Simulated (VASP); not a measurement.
A run of VASP 6.6.1 is set up as follows.

INCAR

```
ALGO = Normal
EDIFF = 1E-6
ENCUT = 520
GGA = PS
ISIF = 2
ISMEAR = 0
LASPH = T
LCHARG = F
LREAL = F
LWAVE = F
NBANDS = 25
NELM = 100
PREC = Accurate
SIGMA = 0.05
```

The input KPOINTS:

```
k-points
0
Gamma
  8 8 6
```

The input POSCAR:

```
AcO
1.0
    3.9732282332      0.0000000000      0.0000000000
    0.0000000000      3.9732282332      0.0000000000
    0.0000000000      0.0000000000      6.1089386492
Ac O
2 2
Direct
    0.0000000000      0.5000000000      0.0000000000
    0.5000000000      0.0000000000      0.5000000000
    0.0000000000      0.0000000000      0.2500000000
    0.0000000000      0.0000000000      0.7500000000
```

Potentials or basis: VASP PAW PBE potentials, release 64 (Ac, O).

Command:

```console
$ cat potpaw_PBE.64/Ac/POTCAR potpaw_PBE.64/O/POTCAR > POTCAR
$ mpirun -np 1 vasp_std > vasp.out
```

Task: Predict the pressure.

Result: -0.3 GPa.

Task: Predict the band gap on the k mesh.

Result: Zero (bands 17 and 18 overlap by 1.98 eV).

Caveat: the PAW data sets were made with another functional, which shifts forces and pressure a little; spin-orbit coupling is left out, which moves the levels of the heavy elements.

Time and hardware: the PBEsol single point behind this (4 atoms in its input) needed 3 min of wall time on one MPI rank of AMD EPYC 7R43 (Zen 3). The host was shared with other jobs, which can slow a run.
